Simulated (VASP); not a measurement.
# Ir (P6_3/mmc) in VASP: single point with r2SCAN

Aim: the single point of Ir with r2SCAN.

All numbers are computed with VASP 6.6.1; they aren't measurements. Logs are shortened: lines on timing, memory, paths and dates and some standing lists are left out, and cuts for length are marked.

### 1 The cell of the first run

It takes space group P6_3/mmc (No. 194, hexagonal). Conventional cell: a = 2.729 Å, b = 2.729 Å, c = 4.422 Å, α = 90.00°, β = 90.00°, γ = 120.00°. Within 3.6 Å of Ir (site symmetry -6m2) lie 12 Ir at 2.72 to 2.73 Å.

This isn't the form of Ir at room conditions, which is fcc.

### 2 Single point, r2SCAN

POSCAR reads:

```
Ir
1.0
    2.7292418089      0.0000000000      0.0000000000
   -1.3646209045      2.3635927396      0.0000000000
    0.0000000000      0.0000000000      4.4221711027
Ir
2
Direct
    0.6666666667      0.3333333333      0.7500000000
    0.3333333333      0.6666666667      0.2500000000
```

INCAR.step1 reads:

```
SYSTEM = Ir
  ALGO = Normal
  EDIFF = 1E-5
  ENCUT = 620
  GGA = PE
  GGA_COMPAT = .FALSE.
  ISMEAR = 0
  LASPH = .TRUE.
  LCHARG = .FALSE.
  LREAL = .FALSE.
  LWAVE = .TRUE.
  NBANDS = 24
  NELM = 120
  PREC = Accurate
  SIGMA = 0.1
```

INCAR.step2 reads:

```
SYSTEM = Ir
  ALGO = Normal
  EDIFF = 1E-6
  ENCUT = 620
  GGA_COMPAT = .FALSE.
  ISIF = 2
  ISMEAR = 0
  ISTART = 1
  LASPH = .TRUE.
  LCHARG = .FALSE.
  LMIXTAU = .TRUE.
  LREAL = .FALSE.
  LWAVE = .FALSE.
  METAGGA = R2SCAN
  NBANDS = 24
  NELM = 120
  PREC = Accurate
  SIGMA = 0.1
```

KPOINTS reads:

```
k-points
0
G
  18 18 10
  0 0 0
```

Potentials or basis: VASP PAW PBE potentials, release 64 (Ir_sv_GW).

The run is started by

```console
> cat potpaw_PBE.64/Ir_sv_GW/POTCAR > POTCAR
> cp INCAR.step1 INCAR
> mpirun -np 1 vasp_std > vasp.out
> cp INCAR.step2 INCAR
> mpirun -np 1 vasp_std > vasp.out
```

OUTCAR:

```text
SYSTEM = Ir
   EDIFF = 1E-6
   ENCUT = 620
   ISIF = 2
   ISMEAR = 0
   ISTART = 1
   LASPH = .TRUE.
   LREAL = .FALSE.
   METAGGA = R2SCAN
   NELM = 120
   PREC = Accurate

 ion  position               nearest neighbor table
   1  0.667  0.333  0.750-   2 2.72   2 2.72   2 2.72   2 2.72   2 2.72   2 2.72
   2  0.333  0.667  0.250-   1 2.72   1 2.72   1 2.72   1 2.72   1 2.72   1 2.72

  LATTYP: Found a hexagonal cell.
 ALAT       =     2.7292418089
 C/A-ratio  =     1.6202928917

  Lattice vectors:

 A1 = (   2.7292418089,   0.0000000000,   0.0000000000)
 A2 = (  -1.3646209045,   2.3635927396,   0.0000000000)
 A3 = (   0.0000000000,   0.0000000000,   4.4221711027)

Analysis of symmetry for initial positions (statically):
=====================================================================
 Subroutine PRICEL returns:
 Original cell was already a primitive cell.

 Routine SETGRP: Setting up the symmetry group for a
 hexagonal supercell.

 Subroutine GETGRP returns: Found 24 space group operations
 (whereof 12 operations were pure point group operations)
 out of a pool of 24 trial point group operations.

The static configuration has the point symmetry D_3d.
 The point group associated with its full space group is D_6h.

Analysis of symmetry for dynamics (positions and initial velocities):
=====================================================================
 Subroutine PRICEL returns:
 Original cell was already a primitive cell.

 Routine SETGRP: Setting up the symmetry group for a
 hexagonal supercell.

 Subroutine GETGRP returns: Found 24 space group operations
 (whereof 12 operations were pure point group operations)
 out of a pool of 24 trial point group operations.

The dynamic configuration has the point symmetry D_3d.
 The point group associated with its full space group is D_6h.

 Subroutine INISYM returns: Found 24 space group operations
 (whereof 12 operations are pure point group operations),
 and found     1 'primitive' translations

----------------------------------------------------------------------------------------

                                     Primitive cell

  volume of cell :      28.5266

  direct lattice vectors                    reciprocal lattice vectors
     2.729241809  0.000000000  0.000000000     0.366402126  0.211542366  0.000000000
    -1.364620904  2.363592740  0.000000000     0.000000000  0.423084732  0.000000000
     0.000000000  0.000000000  4.422171103     0.000000000  0.000000000  0.226133267

  length of vectors
     2.729241809  2.729241809  4.422171103     0.423084732  0.423084732  0.226133267

  position of ions in fractional coordinates (direct lattice)
     0.666666667  0.333333333  0.750000000
     0.333333333  0.666666667  0.250000000

  ion indices of the primitive-cell ions
   primitive index   ion index
                 1           1
                 2           2

----------------------------------------------------------------------------------------

 KPOINTS: k-points

Automatic generation of k-mesh.
 Grid dimensions read from file:
 generate k-points for:   18   18   10

 Generating k-lattice:

  Cartesian coordinates                     Fractional coordinates (reciprocal lattice)
     0.020355674  0.011752354  0.000000000     0.055555556  0.000000000  0.000000000
     0.000000000  0.023504707  0.000000000     0.000000000  0.055555556  0.000000000
     0.000000000  0.000000000  0.022613327     0.000000000  0.000000000  0.100000000

  Length of vectors
     0.023504707  0.023504707  0.022613327

  Shift w.r.t. Gamma in fractional coordinates (k-lattice)
     0.000000000  0.000000000  0.000000000

 Subroutine IBZKPT returns following result:
 ===========================================

 Found    222 irreducible k-points:

 Following reciprocal coordinates:
            Coordinates               Weight
  0.000000  0.000000  0.000000      1.000000
  0.055556 -0.000000  0.000000      6.000000
  0.111111 -0.000000  0.000000      6.000000
  0.166667 -0.000000  0.000000      6.000000
  0.222222  0.000000  0.000000      6.000000
  0.277778 -0.000000  0.000000      6.000000
[... 16 lines left out ...]
  0.333333  0.111111  0.000000     12.000000
  0.388889  0.111111  0.000000     12.000000
 [... further k-points ...]
   k-points           NKPTS =    222   k-points in BZ     NKDIM =    222   number of bands    NBANDS=     24
   number of dos      NEDOS =    301   number of ions     NIONS =      2
   total plane-waves  NPLWV =  20736
   dimension x,y,z NGX =    24 NGY =   24 NGZ =   36
   dimension x,y,z NGXF=    48 NGYF=   48 NGZF=   72
   ions per type =               2
   NGX,Y,Z   is equivalent  to a cutoff of  14.62, 14.62, 13.53 a.u.
   NGXF,Y,Z  is equivalent  to a cutoff of  29.24, 29.24, 27.07 a.u.
 SYSTEM =  Ir
   PREC   = accura    normal or accurate (medium, high low for compatibility)
   ISTART =      1    job   : 0-new  1-cont  2-samecut
   ICHARG =      0    charge: 1-file 2-atom 10-const
   ISPIN  =      1    spin polarized calculation?
   LNONCOLLINEAR =      F non collinear calculations
   LSORBIT =      F    spin-orbit coupling
   LASPH  =      T    aspherical Exc in radial PAW
   ENCUT  =  620.0 eV  45.57 Ry    6.75 a.u.   5.54  5.54  8.98*2*pi/ulx,y,z
   NELM   =    120;   NELMIN=  2; NELMDL=  0     # of ELM steps
   EDIFF  = 0.1E-05   stopping-criterion for ELM
   LREAL  =      F    real-space projection
[... 7 lines left out ...]
   TEBEG  =    0.0;   TEEND  =   0.0 temperature during run
   PSTRESS=    0.0 pullay stress
   NELECT =      34.0000    total number of electrons
   NUPDOWN=      -1.0000    fix difference up-down
   EMIN   =  10.00;   EMAX   =-10.00  energy-range for DOS
   EFERMI =   0.00;   METHOD = LEGACY
   ISMEAR =     0;   SIGMA  =   0.10  broadening in eV -4-tet -1-fermi 0-gaus
   EFERMI_NEDOS =   21; number of points for ismear=-14 and -15
   IALGO  =     38    algorithm
   IMIX   =      4    mixing-type and parameters
     AMIX     =   0.40;   BMIX     =  1.00
     AMIX_MAG =   1.60;   BMIX_MAG =  1.00
  volume/ion in A,a.u.               =      14.26        96.25
  Fermi-wavevector in a.u.,A,eV,Ry     =   1.735739  3.280071 40.991491  3.012790
  Thomas-Fermi vector in A             =   2.809287
   LORBIT       =      0    0 simple, 1 ext, 2 COOP (PROOUT), +10 PAW based schemes
   METAGGA = R2SCAN    functional components
   LHFCALC =     F    Hartree Fock is set to
   AEXX    =    0.0000 exact exchange contribution
   IVDW    =     0    specifies the selected vdW correction
   LEPSILON=     F    determine dielectric tensor
   LRPA    =     F    only Hartree local field effects (RPA)
 non-spin polarized calculation
 Gauss-broadening in eV      SIGMA  =   0.10
  energy-cutoff  :      620.00
  volume of cell :       28.53
 maximum number of plane-waves:      1026
 NGX is ok and might be reduce to    24
   NGX = 11   NGY = 11   NGZ = 17

 number of electron      34.0000000 magnetization

 Free energy of the ion-electron system (eV)
  ---------------------------------------------------
  ext. energy  EPLUGINS =         0.00000000
  ---------------------------------------------------
  free energy    TOTEN  =      -105.64478910 eV

  energy without entropy =     -105.63508471  energy(sigma->0) =     -105.63993691

 E-fermi :  12.6457     XC(G=0): -15.8450

 val. band max:       12.6369320444   @ k =   0.3889   0.0000   0.0000
 cond. band min:      12.6507502077   @ k =   0.3333   0.3333   0.1000
 fundamental gap:      0.0138181633
 Fermi energy:        12.6457455986

 k-point     1 :       0.0000    0.0000    0.0000
  band No.  band energies     occupation
      1     -82.5098      2.00000
      2     -82.4347      2.00000
      3     -39.1594      2.00000
      4     -38.4312      2.00000
      5     -38.4312      2.00000
      6     -38.3209      2.00000
[... 16 lines left out ...]
     23      29.0862      0.00000
     24      30.1888      0.00000

 k-point     2 :       0.0556   -0.0000    0.0000
  band No.  band energies     occupation
      1     -82.5081      2.00000
      2     -82.4339      2.00000
      3     -39.1514      2.00000
      4     -38.4499      2.00000
      5     -38.4373      2.00000
      6     -38.3296      2.00000
[... 16 lines left out ...]
     23      29.2518      0.00000
     24      30.3996      0.00000

 k-point     3 :       0.1111   -0.0000    0.0000
  band No.  band energies     occupation
      1     -82.5026      2.00000
      2     -82.4318      2.00000
      3     -39.1281      2.00000
      4     -38.5036      2.00000
      5     -38.4546      2.00000
      6     -38.3849      2.00000
[... 16 lines left out ...]
     23      29.6914      0.00000
     24      30.9136      0.00000

 k-point     4 :       0.1667   -0.0000    0.0000
  band No.  band energies     occupation
      1     -82.4939      2.00000
      2     -82.4282      2.00000
      3     -39.0907      2.00000
      4     -38.5854      2.00000
      5     -38.4803      2.00000
      6     -38.4685      2.00000
[... 16 lines left out ...]
     23      30.0365      0.00000
     24      30.8522      0.00000

 k-point     5 :       0.2222    0.0000    0.0000
  band No.  band energies     occupation
      1     -82.4830      2.00000
      2     -82.4239      2.00000
      3     -39.0416      2.00000
      4     -38.6855      2.00000
      5     -38.5691      2.00000
      6     -38.5113      2.00000
[... 451 lines left out ...]
 k-point    22 :       0.2778    0.1111    0.0000
  band No.  band energies     occupation
      1     -82.4562      2.00000
      2     -82.4156      2.00000
      3     -38.9055      2.00000
      4     -38.8818      2.00000
      5     -38.7888      2.00000
      6     -38.5908      2.00000
[... 16 lines left out ...]
     23      25.2530      0.00000
     24      28.0632      0.00000

 k-point    23 :       0.3333    0.1111    0.0000
  band No.  band energies     occupation
      1     -82.4460      2.00000
      2     -82.4140      2.00000
      3     -38.9572      2.00000
      4     -38.8472      2.00000
      5     -38.8453      2.00000
      6     -38.6264      2.00000
[... 16 lines left out ...]
     23      23.9566      0.00000
     24      27.5332      0.00000

 k-point    24 :       0.3889    0.1111    0.0000
  band No.  band energies     occupation
      1     -82.4385      2.00000
      2     -82.4137      2.00000
      3     -39.0062      2.00000
      4     -38.8821      2.00000
      5     -38.8002      2.00000
      6     -38.6493      2.00000
[... 16 lines left out ...]
     23      23.6153      0.00000
     24      26.4475      0.00000

 [... further k-points ...]

------------------------ aborting loop because EDIFF is reached ----------------------------------------

  FORCE on cell =-STRESS in cart. coord.  units (eV):
  Direction    XX          YY          ZZ          XY          YZ          ZX
  --------------------------------------------------------------------------------------
  -------------------------------------------------------------------------------------
  Total       -0.1687253     -0.1687253     -0.1802408      0.0000000     -0.0000000      0.0000000
  in kB       -9.4763383     -9.4763383    -10.1231011      0.0000000     -0.0000000      0.0000000
  external PRESSURE =      -9.6919259 kB  Pullay stress =       0.0000000 kB

 VOLUME and BASIS-vectors are now :
 -----------------------------------------------------------------------------
  energy-cutoff  :      620.00
  volume of cell :       28.53
      direct lattice vectors                 reciprocal lattice vectors
     2.729241809  0.000000000  0.000000000     0.366402126  0.211542366  0.000000000
    -1.364620904  2.363592740  0.000000000     0.000000000  0.423084732  0.000000000
     0.000000000  0.000000000  4.422171103     0.000000000  0.000000000  0.226133267

 POSITION                                       TOTAL-FORCE (eV/Angst)
 -----------------------------------------------------------------------------------
      1.36462      0.78786      3.31663        -0.000000      0.000000      0.000000
     -0.00000      1.57573      1.10554         0.000000     -0.000000      0.000000
 -----------------------------------------------------------------------------------
    total drift:                               -0.000000      0.000000     -0.000000

  FREE ENERGIE OF THE ION-ELECTRON SYSTEM (eV)
  ---------------------------------------------------
  free  energy   TOTEN  =      -105.6447891018 eV

  energy  without entropy=     -105.6350847143  energy(sigma->0) =     -105.63993691
```

Run time: 7.9 min. Hardware: 1 thread of Intel Xeon Platinum 8259CL at 2.50GHz (Skylake/Cascade Lake), shared host; peak memory 0.3 GiB.

Results:

- Free energy: -105.6448 eV
- Pressure: -1.0 GPa
- Band gap on the k mesh: zero (bands 17 and 18 overlap by 3.43 eV)

Caveat: the PAW data sets were made with another functional, which shifts forces and pressure a little; spin-orbit coupling is left out, which moves the levels of the heavy elements.
